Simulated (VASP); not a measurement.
A run of VASP 6.6.1 is set up as follows.

INCAR

```
  PREC = Accurate
  ENCUT = 500
  EDIFF = 1E-6
  ISMEAR = -1
  SIGMA = 0.02
  LREAL = False
  LASPH = True
  NELM = 120
  ALGO = Normal
  ISIF = 2
  LWAVE = False
  LCHARG = False
  GGA = PE
  NBANDS = 15
  GGA_COMPAT = False
```

The input KPOINTS:

```
regular mesh
0
Gamma
  6 6 6
```

File POSCAR:

```
CsBr
1.0
    0.0000000000      3.6569615781      3.7118160017
    3.6569615781      0.0000000000      3.7118160017
    3.6569615781      3.6569615781      0.0000000000
Cs Br
1 1
Direct
    0.0000000000      0.0000000000      0.0000000000
    0.5000000000      0.5000000000      0.5000000000
```

Potentials or basis: VASP PAW PBE potentials, release 64 (Cs_sv, Br).

Run with:

```console
$ cat potpaw_PBE.64/Cs_sv/POTCAR potpaw_PBE.64/Br/POTCAR > POTCAR
$ mpirun -np 1 vasp_std > vasp.out
```

Predict the pressure.

0.2 GPa.

What does it give for the band gap on the k mesh?

4.29 eV.

Stress tensor (GPa, compression positive):
```
0.31 0.00 0.00
0.00 0.31 0.00
0.00 0.00 0.00
```

Caveat: the cell differs from its parent crystal (uniaxial z strain +1.5%); the structure was generated, so it needn't be the stable form of CsBr; spin-orbit coupling is left out, which moves the levels of the heavy elements.

The PBE single point behind this (2 atoms in its input) needed 68 s of wall time on one MPI rank of Intel Xeon 8259CL. The host was shared with other jobs, which can slow a run.
